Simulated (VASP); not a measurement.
The system is H2SeBr.

```
H Se Br
1.0
     4.36411    0.00000    0.00000
     0.00000    4.36411    0.00000
     0.00000    0.00000    3.65197
H Se Br
2 1 1
Cartesian
  2.1821 0.0000 0.0000
  0.0000 2.1821 0.0000
  0.0000 0.0000 0.0000
  2.1821 2.1821 1.8260
```

The cell was generated, and may not be a known phase.

```yaml
Program: VASP 6.6.1
Task: relaxation of cell and atoms
Functional: PBE
Dispersion: D3(BJ)
Potentials_or_basis: VASP PAW PBE potentials, release 64 (H, Se, Br)
Cutoff: 500 eV
k_mesh: 4 × 4 × 6
Occupations: gaussian, width 0.1 eV
Spin: no spin polarisation
```

At the start: pressure -10.2 GPa; volume 17.39 Å³/atom.

How do energy, volume and symmetry change on relaxing?

Over 15 steps the energy falls by 319.5 meV/atom and the volume is 14.00 Å³/atom (-19.5 %); space group P4/mmm (No. 123, to 0.1 Å) before and after.

Step by step:
| step | energy change (eV) | largest force (eV/Å) | pressure (GPa) | volume (Å³) |
| --- | --- | --- | --- | --- |
| 1 | 0.0000 | 0.0000 | -10.16 | 69.55 |
| 2 | -0.6503 | 0.0000 | -5.41 | 58.98 |
| 3 | -0.8336 | 0.0000 | -1.58 | 53.40 |
| 4 | -0.5886 | 0.0000 | 16.87 | 43.21 |
| 5 | -0.8661 | 0.0000 | 0.77 | 51.18 |
| 6 | -0.8699 | 0.0000 | 1.96 | 50.24 |
| 7 | -0.9728 | 0.0000 | 1.97 | 50.55 |
| 8 | -1.1894 | 0.0000 | 3.68 | 51.04 |
| 9 | -0.8078 | 0.0000 | 13.15 | 50.23 |
| 10 | -1.2052 | 0.0000 | 5.44 | 51.04 |
| 11 | -1.2693 | 0.0000 | 1.45 | 54.92 |
| 12 | -1.2720 | 0.0000 | 0.53 | 56.06 |
| 13 | -1.2721 | 0.0000 | 0.61 | 55.96 |
| 14 | -1.2762 | 0.0000 | 0.30 | 55.98 |
| 15 | -1.2780 | 0.0000 | -0.05 | 56.00 |

Final structure:
```
H Se Br
1.0
     3.57006    0.00000    0.00000
     0.00000    3.57006    0.00000
     0.00000    0.00000    4.39390
H Se Br
2 1 1
Direct
  0.50000 0.00000 0.00000
  0.00000 0.50000 0.00000
  0.00000 0.00000 0.00000
  0.50000 0.50000 0.50000
```

Caveat: the volume moved by over 15 % at a fixed basis, so the end points are rough; an odd number of electrons without spin polarisation forces a metal; a magnetic or distorted state may lie lower.

Timing: the PBE+D3(BJ) cell relaxation behind this (4 atoms in its input) took 2.8 min of wall time on one MPI rank of Intel Xeon 8481C. Command: `mpirun -np 1 vasp_std > vasp.out`. The host was shared, so the time is rough.
